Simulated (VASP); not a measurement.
# CO2 (P4_2/mnm) in VASP: single point with PBEsol

Aim: the single point of CO2 with PBEsol.

Everything below comes from runs of VASP 6.6.1. Logs are shortened: lines on timing, memory, paths and dates and some standing lists are left out, and cuts for length are marked.

## 1. The cell of the first run

Symmetry: P4_2/mnm, No. 136, tetragonal system. Conventional cell: a = 3.516 Å, b = 3.516 Å, c = 4.104 Å, α = 90.00°, β = 90.00°, γ = 90.00°. C (site symmetry mmm) has 2 O at 1.14 Å within 1.5 Å. Within 1.5 Å of O (site symmetry m2m) lie 1 C at 1.14 Å.

## 2. Single point, PBEsol

Contents of INCAR:

```
SYSTEM = CO2
PREC = Accurate ; ENCUT = 600
EDIFF = 1E-6 ; ISMEAR = 0
SIGMA = 0.01 ; LREAL = .FALSE.
LASPH = .TRUE. ; NELM = 120
ALGO = Normal ; ISIF = 2
LWAVE = .FALSE. ; LCHARG = .TRUE.
GGA = PS ; LELF = .TRUE.
LVHAR = .TRUE. ; NBANDS = 25
GGA_COMPAT = .FALSE.
```

Contents of KPOINTS:

```
Automatic mesh
0
G
  5 5 4
  0 0 0
```

Contents of POSCAR:

```
CO2
1.0
    3.5161000000      0.0000000000      0.0000000000
    0.0000000000      3.5161000000      0.0000000000
    0.0000000000      0.0000000000      4.1043000000
C O
2 4
Direct
    0.0000000000      0.0000000000      0.0000000000
    0.5000000000      0.5000000000      0.5000000000
    0.2300000000      0.2300000000      0.0000000000
    0.2700000000      0.7300000000      0.5000000000
    0.7700000000      0.7700000000      0.0000000000
    0.7300000000      0.2700000000      0.5000000000
```

Potentials or basis: VASP PAW PBE potentials, release 64 (C, O).

Launch:

```sh
> cat potpaw_PBE.64/C/POTCAR potpaw_PBE.64/O/POTCAR > POTCAR
> mpirun -np 1 vasp_std > vasp.out
```

OUTCAR:

```text
SYSTEM = CO2
   PREC = Accurate
   ENCUT = 600
   EDIFF = 1E-6
   ISMEAR = 0
   LREAL = .FALSE.
   LASPH = .TRUE.
   NELM = 120
   ISIF = 2
   GGA = PS

 ion  position               nearest neighbor table
   1  0.000  0.000  0.000-   3 1.14   5 1.14
   2  0.500  0.500  0.500-   4 1.14   6 1.14
   3  0.230  0.230  0.000-   1 1.14
   4  0.270  0.730  0.500-   2 1.14
   5  0.770  0.770  0.000-   1 1.14
   6  0.730  0.270  0.500-   2 1.14

  LATTYP: Found a simple tetragonal cell.
 ALAT       =     3.5161000000
 C/A-ratio  =     1.1672876198

  Lattice vectors:

 A1 = (   3.5161000000,   0.0000000000,   0.0000000000)
 A2 = (   0.0000000000,   3.5161000000,   0.0000000000)
 A3 = (   0.0000000000,   0.0000000000,   4.1043000000)

Analysis of symmetry for initial positions (statically):
=====================================================================
 Subroutine PRICEL returns:
 Original cell was already a primitive cell.

 Routine SETGRP: Setting up the symmetry group for a
 simple tetragonal supercell.

 Subroutine GETGRP returns: Found 16 space group operations
 (whereof  8 operations were pure point group operations)
 out of a pool of 16 trial point group operations.

The static configuration has the point symmetry D_2h.
 The point group associated with its full space group is D_4h.

Analysis of symmetry for dynamics (positions and initial velocities):
=====================================================================
 Subroutine PRICEL returns:
 Original cell was already a primitive cell.

 Routine SETGRP: Setting up the symmetry group for a
 simple tetragonal supercell.

 Subroutine GETGRP returns: Found 16 space group operations
 (whereof  8 operations were pure point group operations)
 out of a pool of 16 trial point group operations.

The dynamic configuration has the point symmetry D_2h.
 The point group associated with its full space group is D_4h.

 Subroutine INISYM returns: Found 16 space group operations
 (whereof  8 operations are pure point group operations),
 and found     1 'primitive' translations

----------------------------------------------------------------------------------------

                                     Primitive cell

  volume of cell :      50.7413

  direct lattice vectors                    reciprocal lattice vectors
[... 88 lines left out ...]
   EDIFF  = 0.1E-05   stopping-criterion for ELM
   LREAL  =      F    real-space projection
   EDIFFG = 0.1E-04   stopping-criterion for IOM
   NSW    =      0    number of steps for IOM
   IBRION =     -1    ionic relax: 0-MD 1-quasi-New 2-CG
   NFREE  =      0    steps in history (QN), initial steepest desc. (CG)
   ISIF   =      2    stress and relaxation
   ISYM   =      2    0-nonsym 1-usesym 2-fastsym
   POTIM  = 0.5000    time-step for ionic-motion
   TEBEG  =    0.0;   TEEND  =   0.0 temperature during run
   PSTRESS=    0.0 pullay stress
   NELECT =      32.0000    total number of electrons
   NUPDOWN=      -1.0000    fix difference up-down
   EMIN   =  10.00;   EMAX   =-10.00  energy-range for DOS
   EFERMI =   0.00;   METHOD = LEGACY
   ISMEAR =     0;   SIGMA  =   0.01  broadening in eV -4-tet -1-fermi 0-gaus
   EFERMI_NEDOS =   21; number of points for ismear=-14 and -15
   IALGO  =     38    algorithm
   IMIX   =      4    mixing-type and parameters
     AMIX     =   0.40;   BMIX     =  1.00
     AMIX_MAG =   1.60;   BMIX_MAG =  1.00
  volume/ion in A,a.u.               =       8.46        57.07
  Fermi-wavevector in a.u.,A,eV,Ry     =   1.403905  2.652995 26.816383  1.970949
  Thomas-Fermi vector in A             =   2.526520
   LORBIT       =      0    0 simple, 1 ext, 2 COOP (PROOUT), +10 PAW based schemes
   GGA     = PS    functional components
   LHFCALC =     F    Hartree Fock is set to
   AEXX    =    0.0000 exact exchange contribution
   IVDW    =     0    specifies the selected vdW correction
   LEPSILON=     F    determine dielectric tensor
   LRPA    =     F    only Hartree local field effects (RPA)
 non-spin polarized calculation
 Gauss-broadening in eV      SIGMA  =   0.01
  energy-cutoff  :      600.00
  volume of cell :       50.74
 maximum number of plane-waves:      1700
   NGX = 15   NGY = 15   NGZ = 17

 number of electron      32.0000001 magnetization

 Free energy of the ion-electron system (eV)
  ---------------------------------------------------
  ext. energy  EPLUGINS =         0.00000000
  ---------------------------------------------------
  free energy    TOTEN  =       -46.02438083 eV

  energy without entropy =      -46.02438083  energy(sigma->0) =      -46.02438083

 E-fermi :   1.3641     XC(G=0): -11.0923

 val. band max:        1.2206365032   @ k =   0.4000   0.4000   0.0000
 cond. band min:       7.1857028050   @ k =   0.0000   0.0000   0.0000
 fundamental gap:      5.9650663018
 Fermi energy:         1.3640989735

 k-point     1 :       0.0000    0.0000    0.0000
  band No.  band energies     occupation
      1     -21.4878      2.00000
      2     -20.1559      2.00000
      3     -19.3243      2.00000
      4     -19.3243      2.00000
      5      -6.2685      2.00000
      6      -6.0113      2.00000
[... 493 lines left out ...]
     24      16.5087      0.00000
     25      18.3733      0.00000

------------------------ aborting loop because EDIFF is reached ----------------------------------------

  FORCE on cell =-STRESS in cart. coord.  units (eV):
  Direction    XX          YY          ZZ          XY          YZ          ZX
  --------------------------------------------------------------------------------------
  -------------------------------------------------------------------------------------
  Total       12.8578337     12.8578337      6.5772751      0.0000000      0.0000000      0.0000000
  in kB      405.9914166    405.9914166    207.6801812      0.0000000      0.0000000      0.0000000
  external PRESSURE =     339.8876715 kB  Pullay stress =       0.0000000 kB

 VOLUME and BASIS-vectors are now :
 -----------------------------------------------------------------------------
  energy-cutoff  :      600.00
  volume of cell :       50.74
      direct lattice vectors                 reciprocal lattice vectors
     3.516100000  0.000000000  0.000000000     0.284406018  0.000000000  0.000000000
     0.000000000  3.516100000  0.000000000     0.000000000  0.284406018  0.000000000
     0.000000000  0.000000000  4.104300000     0.000000000  0.000000000  0.243646907

 POSITION                                       TOTAL-FORCE (eV/Angst)
 -----------------------------------------------------------------------------------
      0.00000      0.00000      0.00000        -0.000000      0.000000      0.000000
      1.75805      1.75805      2.05215        -0.000000      0.000000      0.000000
      0.80870      0.80870      0.00000         1.763363      1.763363     -0.000000
      0.94935      2.56675      2.05215        -1.763363      1.763363      0.000000
      2.70740      2.70740      0.00000        -1.763363     -1.763363      0.000000
      2.56675      0.94935      2.05215         1.763363     -1.763363      0.000000
 -----------------------------------------------------------------------------------
    total drift:                                0.000000     -0.000000      0.000000

  FREE ENERGIE OF THE ION-ELECTRON SYSTEM (eV)
  ---------------------------------------------------
  free  energy   TOTEN  =       -46.0243808299 eV

  energy  without entropy=      -46.0243808299  energy(sigma->0) =      -46.02438083
```

stdout:

```text
POSCAR found type information on POSCAR C O
 POSCAR found :  2 types and       6 ions
 scaLAPACK will be used
 -----------------------------------------------------------------------------
|                                                                             |
|                                                                             |
|     You enforced a specific xc type in the INCAR file but a different       |
|     I HOPE YOU KNOW WHAT YOU ARE DOING!                                     |
|                                                                             |
 -----------------------------------------------------------------------------

 LDA part: xc-table for (Slater+PW92), standard interpolation
 POSCAR, INCAR and KPOINTS ok, starting setup
 FFT: planning ... GRIDC
 FFT: planning ... GRID_SOFT
 FFT: planning ... GRID
 WAVECAR not read
 entering main loop
```

Run time: 18 s. Hardware: 1 thread of Intel Xeon (Emerald Rapids), shared host; peak memory 0.17 GiB.

What came out:

* Free energy: -46.0244 eV
* Pressure: 34.0 GPa
* Largest force: 2.494 eV/Å
* Band gap on the k mesh: 5.97 eV (least direct gap 6.78 eV)

Forces in eV/Å, atoms in the order of the input:
```
C    0.000  0.000  0.000
C    0.000  0.000  0.000
O    1.763  1.763  0.000
O   -1.763  1.763  0.000
O   -1.763 -1.763  0.000
O    1.763 -1.763  0.000
```

Caveat: the stress differs along the axes, from 21 to 41 GPa; this functional lacks dispersion, which holds the molecules together, so the pressure and a relaxed volume are unreliable; the PAW data sets were made with another functional, which shifts forces and pressure a little. A hybrid or GW would open this gap; PBEsol tends to underestimate it.
